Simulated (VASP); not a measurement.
A run of VASP 6.6.1 is set up as follows.

File INCAR:

```
SYSTEM = Nb
ALGO = Normal
EDIFF = 1E-6
ENCUT = 500
GGA = PS
GGA_COMPAT = .FALSE.
ISIF = 2
ISMEAR = 0
LASPH = .TRUE.
LCHARG = .FALSE.
LREAL = .FALSE.
LWAVE = .FALSE.
NBANDS = 12
NELM = 120
PREC = Accurate
SIGMA = 0.1
```

KPOINTS

```
k-points
0
G
  21 21 21
  0 0 0
```

The input POSCAR:

```
Nb
1.0
    1.5662726248      0.9042879215      2.1070888634
   -1.5662726248      0.9042879215      2.1070888634
    0.0000000000     -1.8085758431      2.1070888634
Nb
1
Direct
    0.0000000000      0.0000000000      0.0000000000
```

Potentials or basis: VASP PAW PBE potentials, release 64 (Nb_sv).

Run with:

```console
$ cat potpaw_PBE.64/Nb_sv/POTCAR > POTCAR
$ mpirun -np 1 vasp_std > vasp.out
```

**Question.** What does it give for the pressure?

**Answer.** -0.3 GPa.

Caveat: the PAW data sets were made with another functional, which shifts forces and pressure a little.

Timing: the PBEsol single point behind this needed 49 s (wall time) on one MPI rank of Intel Xeon 6975P-C (Granite Rapids). The host was shared with other jobs.
